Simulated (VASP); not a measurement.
# Sr (P6_3/mmc) in VASP: single point with r2SCAN

Aim: the single point of Sr with r2SCAN.

Everything below comes from runs of VASP 6.6.1. Logs are shortened: lines on timing, memory, paths and dates and some standing lists are left out, and cuts for length are marked.

### Step 1. The cell of the first run

Symmetry: P6_3/mmc, No. 194, hexagonal system. The conventional cell has a = 4.526 Å, b = 4.526 Å, c = 7.402 Å, α = 90.00°, β = 90.00°, γ = 120.00°.

This isn't the form of Sr at room conditions, which is fcc.

### Step 2. Single point, r2SCAN (strain +0.050 along x and y, +0.050 along z)

POSCAR

```
Sr
1.0
    4.5255002317      0.0000000000      0.0000000000
   -2.2627501159      3.9191981655      0.0000000000
    0.0000000000      0.0000000000      7.4025000000
Sr
2
Direct
    0.3333333333      0.6666666667      0.2500000000
    0.6666666667      0.3333333333      0.7500000000
```

INCAR.step1

```
PREC = Accurate
ENCUT = 520
ISMEAR = 0
SIGMA = 0.15
LREAL = F
LASPH = T
NELM = 100
NBANDS = 17
GGA = PE
ALGO = Normal
EDIFF = 1E-4
LWAVE = T
LCHARG = F
```

INCAR.step2

```
PREC = Accurate
ENCUT = 520
EDIFF = 1E-6
ISMEAR = 0
SIGMA = 0.15
LREAL = F
LASPH = T
NELM = 100
ALGO = Normal
ISIF = 2
LWAVE = F
LCHARG = F
METAGGA = R2SCAN
LMIXTAU = T
NBANDS = 17
ISTART = 1
```

KPOINTS

```
Automatic mesh
0
Gamma
  12 12 8
```

Potentials or basis: VASP PAW PBE potentials, release 64 (Sr_sv).

Launch:

```
$ cat potpaw_PBE.64/Sr_sv/POTCAR > POTCAR
$ cp INCAR.step1 INCAR
$ mpirun -np 1 vasp_std > vasp.out
$ cp INCAR.step2 INCAR
$ mpirun -np 1 vasp_std > vasp.out
```

OUTCAR:

```text
PREC = Accurate
   ENCUT = 520
   EDIFF = 1E-6
   ISMEAR = 0
   LREAL = F
   LASPH = T
   NELM = 100
   ISIF = 2
   METAGGA = R2SCAN
   ISTART = 1

 ion  position               nearest neighbor table
   1  0.333  0.667  0.250-   2 4.53   2 4.53   2 4.53   2 4.53   2 4.53   2 4.53
   2  0.667  0.333  0.750-   1 4.53   1 4.53   1 4.53   1 4.53   1 4.53   1 4.53

  LATTYP: Found a hexagonal cell.
 ALAT       =     4.5255002317
 C/A-ratio  =     1.6357307747

  Lattice vectors:

 A1 = (   4.5255002317,   0.0000000000,   0.0000000000)
 A2 = (  -2.2627501159,   3.9191981655,   0.0000000000)
 A3 = (   0.0000000000,   0.0000000000,   7.4025000000)

Analysis of symmetry for initial positions (statically):
=====================================================================
 Subroutine PRICEL returns:
 Original cell was already a primitive cell.

 Routine SETGRP: Setting up the symmetry group for a
 hexagonal supercell.

 Subroutine GETGRP returns: Found 24 space group operations
 (whereof 12 operations were pure point group operations)
 out of a pool of 24 trial point group operations.

The static configuration has the point symmetry D_3d.
 The point group associated with its full space group is D_6h.

Analysis of symmetry for dynamics (positions and initial velocities):
=====================================================================
 Subroutine PRICEL returns:
 Original cell was already a primitive cell.

 Routine SETGRP: Setting up the symmetry group for a
 hexagonal supercell.

 Subroutine GETGRP returns: Found 24 space group operations
 (whereof 12 operations were pure point group operations)
 out of a pool of 24 trial point group operations.

The dynamic configuration has the point symmetry D_3d.
 The point group associated with its full space group is D_6h.

 Subroutine INISYM returns: Found 24 space group operations
 (whereof 12 operations are pure point group operations),
 and found     1 'primitive' translations

----------------------------------------------------------------------------------------

                                     Primitive cell

  volume of cell :     131.2932

  direct lattice vectors                    reciprocal lattice vectors
     4.525500232  0.000000000  0.000000000     0.220970047  0.127577116  0.000000000
    -2.262750116  3.919198166  0.000000000     0.000000000  0.255154233  0.000000000
     0.000000000  0.000000000  7.402500000     0.000000000  0.000000000  0.135089497

  length of vectors
     4.525500232  4.525500232  7.402500000     0.255154233  0.255154233  0.135089497

  position of ions in fractional coordinates (direct lattice)
     0.333333333  0.666666667  0.250000000
     0.666666667  0.333333333  0.750000000

  ion indices of the primitive-cell ions
   primitive index   ion index
                 1           1
                 2           2

----------------------------------------------------------------------------------------

 KPOINTS: Automatic mesh

Automatic generation of k-mesh.
 Grid dimensions read from file:
 generate k-points for:   12   12    8

 Generating k-lattice:

  Cartesian coordinates                     Fractional coordinates (reciprocal lattice)
     0.018414171  0.010631426  0.000000000     0.083333333  0.000000000  0.000000000
     0.000000000  0.021262853  0.000000000     0.000000000  0.083333333  0.000000000
     0.000000000  0.000000000  0.016886187     0.000000000  0.000000000  0.125000000

  Length of vectors
     0.021262853  0.021262853  0.016886187

  Shift w.r.t. Gamma in fractional coordinates (k-lattice)
     0.000000000  0.000000000  0.000000000

 Subroutine IBZKPT returns following result:
 ===========================================

 Found     95 irreducible k-points:

 Following reciprocal coordinates:
            Coordinates               Weight
  0.000000  0.000000  0.000000      1.000000
  0.083333 -0.000000  0.000000      6.000000
  0.166667  0.000000  0.000000      6.000000
  0.250000  0.000000  0.000000      6.000000
  0.333333  0.000000  0.000000      6.000000
  0.416667 -0.000000  0.000000      6.000000
[... 16 lines left out ...]
  0.250000  0.000000  0.125000     12.000000
  0.333333  0.000000  0.125000     12.000000
 [... further k-points ...]
   k-points           NKPTS =     95   k-points in BZ     NKDIM =     95   number of bands    NBANDS=     17
   number of dos      NEDOS =    301   number of ions     NIONS =      2
   total plane-waves  NPLWV =  72576
   dimension x,y,z NGX =    36 NGY =   36 NGZ =   56
   dimension x,y,z NGXF=    72 NGYF=   72 NGZF=  112
   ions per type =               2
   NGX,Y,Z   is equivalent  to a cutoff of  13.22, 13.22, 12.58 a.u.
   NGXF,Y,Z  is equivalent  to a cutoff of  26.45, 26.45, 25.15 a.u.
 SYSTEM =  unknown system
   PREC   = accura    normal or accurate (medium, high low for compatibility)
   ISTART =      1    job   : 0-new  1-cont  2-samecut
   ICHARG =      0    charge: 1-file 2-atom 10-const
   ISPIN  =      1    spin polarized calculation?
   LNONCOLLINEAR =      F non collinear calculations
   LSORBIT =      F    spin-orbit coupling
   LASPH  =      T    aspherical Exc in radial PAW
   ENCUT  =  520.0 eV  38.22 Ry    6.18 a.u.   8.41  8.41 13.76*2*pi/ulx,y,z
   NELM   =    100;   NELMIN=  2; NELMDL=  0     # of ELM steps
   EDIFF  = 0.1E-05   stopping-criterion for ELM
   LREAL  =      F    real-space projection
   EDIFFG = 0.1E-04   stopping-criterion for IOM
   NSW    =      0    number of steps for IOM
   IBRION =     -1    ionic relax: 0-MD 1-quasi-New 2-CG
   NFREE  =      0    steps in history (QN), initial steepest desc. (CG)
   ISIF   =      2    stress and relaxation
   ISYM   =      2    0-nonsym 1-usesym 2-fastsym
   POTIM  = 0.5000    time-step for ionic-motion
   TEBEG  =    0.0;   TEEND  =   0.0 temperature during run
   PSTRESS=    0.0 pullay stress
   NELECT =      20.0000    total number of electrons
   NUPDOWN=      -1.0000    fix difference up-down
   EMIN   =  10.00;   EMAX   =-10.00  energy-range for DOS
   EFERMI =   0.00;   METHOD = LEGACY
   ISMEAR =     0;   SIGMA  =   0.15  broadening in eV -4-tet -1-fermi 0-gaus
   EFERMI_NEDOS =   21; number of points for ismear=-14 and -15
   IALGO  =     38    algorithm
   IMIX   =      4    mixing-type and parameters
     AMIX     =   0.40;   BMIX     =  1.00
     AMIX_MAG =   1.60;   BMIX_MAG =  1.00
  volume/ion in A,a.u.               =      65.65       443.01
  Fermi-wavevector in a.u.,A,eV,Ry     =   0.874321  1.652227 10.400792  0.764437
  Thomas-Fermi vector in A             =   1.993835
   LORBIT       =      0    0 simple, 1 ext, 2 COOP (PROOUT), +10 PAW based schemes
   METAGGA = R2SCAN    functional components
   LHFCALC =     F    Hartree Fock is set to
   AEXX    =    0.0000 exact exchange contribution
   IVDW    =     0    specifies the selected vdW correction
   LEPSILON=     F    determine dielectric tensor
   LRPA    =     F    only Hartree local field effects (RPA)
 non-spin polarized calculation
 Gauss-broadening in eV      SIGMA  =   0.15
  energy-cutoff  :      520.00
  volume of cell :      131.29
 maximum number of plane-waves:      3592
 NGX is ok and might be reduce to    36

 number of electron      20.0000000 magnetization

 Free energy of the ion-electron system (eV)
  ---------------------------------------------------
  ext. energy  EPLUGINS =         0.00000000
  ---------------------------------------------------
  free energy    TOTEN  =       -30.12712109 eV

  energy without entropy =      -30.09837216  energy(sigma->0) =      -30.11274662

 E-fermi :   1.0496     XC(G=0):  -7.2513

 val. band max:        1.0381328915   @ k =   0.2500   0.0833   0.0000
 cond. band min:       1.0526369920   @ k =   0.2500   0.0833   0.0000
 fundamental gap:      0.0145041005
 Fermi energy:         1.0495923232

 k-point     1 :       0.0000    0.0000    0.0000
  band No.  band energies     occupation
      1     -37.3518      2.00000
      2     -37.3454      2.00000
      3     -18.7305      2.00000
      4     -18.6444      2.00000
      5     -18.6444      2.00000
      6     -18.6294      2.00000
[... 9 lines left out ...]
     16       3.8550      0.00000
     17       4.3263      0.00000

 k-point     2 :       0.0833   -0.0000    0.0000
  band No.  band energies     occupation
      1     -37.3514      2.00000
      2     -37.3452      2.00000
      3     -18.7281      2.00000
      4     -18.6498      2.00000
      5     -18.6461      2.00000
      6     -18.6351      2.00000
[... 9 lines left out ...]
     16       3.9382      0.00000
     17       4.1510      0.00000

 k-point     3 :       0.1667    0.0000    0.0000
  band No.  band energies     occupation
      1     -37.3503      2.00000
      2     -37.3447      2.00000
      3     -18.7214      2.00000
      4     -18.6647      2.00000
      5     -18.6507      2.00000
      6     -18.6503      2.00000
[... 9 lines left out ...]
     16       3.9137      0.00000
     17       4.0019      0.00000

 k-point     4 :       0.2500    0.0000    0.0000
  band No.  band energies     occupation
      1     -37.3488      2.00000
      2     -37.3441      2.00000
      3     -18.7113      2.00000
      4     -18.6853      2.00000
      5     -18.6709      2.00000
      6     -18.6569      2.00000
[... 9 lines left out ...]
     16       4.1536      0.00000
     17       4.2000      0.00000
[... 343 lines left out ...]
      1     -37.3501      2.00000
      2     -37.3449      2.00000
      3     -18.7184      2.00000
      4     -18.6637      2.00000
      5     -18.6524      2.00000
      6     -18.6501      2.00000
[... 9 lines left out ...]
     16       3.9883      0.00000
     17       4.1328      0.00000

 k-point    23 :       0.2500    0.0000    0.1250
  band No.  band energies     occupation
      1     -37.3486      2.00000
      2     -37.3442      2.00000
      3     -18.7106      2.00000
      4     -18.6827      2.00000
      5     -18.6728      2.00000
      6     -18.6562      2.00000
[... 9 lines left out ...]
     16       4.1579      0.00000
     17       4.2583      0.00000

 k-point    24 :       0.3333    0.0000    0.1250
  band No.  band energies     occupation
      1     -37.3471      2.00000
      2     -37.3437      2.00000
      3     -18.7115      2.00000
      4     -18.6951      2.00000
      5     -18.6893      2.00000
      6     -18.6621      2.00000
[... 9 lines left out ...]
     16       4.5406      0.00000
     17       4.6009      0.00000

 [... further k-points ...]

------------------------ aborting loop because EDIFF is reached ----------------------------------------

  FORCE on cell =-STRESS in cart. coord.  units (eV):
  Direction    XX          YY          ZZ          XY          YZ          ZX
  --------------------------------------------------------------------------------------
  -------------------------------------------------------------------------------------
  Total       -1.1017912     -1.1017912     -1.0826064      0.0000000      0.0000000      0.0000000
  in kB      -13.4452122    -13.4452122    -13.2110983      0.0000000      0.0000000      0.0000000
  external PRESSURE =     -13.3671743 kB  Pullay stress =       0.0000000 kB

 VOLUME and BASIS-vectors are now :
 -----------------------------------------------------------------------------
  energy-cutoff  :      520.00
  volume of cell :      131.29
      direct lattice vectors                 reciprocal lattice vectors
     4.525500232  0.000000000  0.000000000     0.220970047  0.127577116  0.000000000
    -2.262750116  3.919198166  0.000000000     0.000000000  0.255154233  0.000000000
     0.000000000  0.000000000  7.402500000     0.000000000  0.000000000  0.135089497

 POSITION                                       TOTAL-FORCE (eV/Angst)
 -----------------------------------------------------------------------------------
     -0.00000      2.61280      1.85062        -0.000000     -0.000000      0.000000
      2.26275      1.30640      5.55187         0.000000      0.000000      0.000000
 -----------------------------------------------------------------------------------
    total drift:                               -0.000000      0.000000     -0.000000

  FREE ENERGIE OF THE ION-ELECTRON SYSTEM (eV)
  ---------------------------------------------------
  free  energy   TOTEN  =       -30.1271210910 eV

  energy  without entropy=      -30.0983721553  energy(sigma->0) =      -30.11274662
```

It took 12 min on 1 thread of Intel Xeon 8481C, shared host; peak memory 0.4 GiB.

Results:

* Free energy: -30.1271 eV
* Pressure: -1.3 GPa
* Band gap on the k mesh: zero (bands 10 and 11 overlap by 0.50 eV)

Caveat: the cell differs from its parent crystal (strain +0.050 along x and y, +0.050 along z); the PAW data sets were made with another functional, which shifts forces and pressure a little.
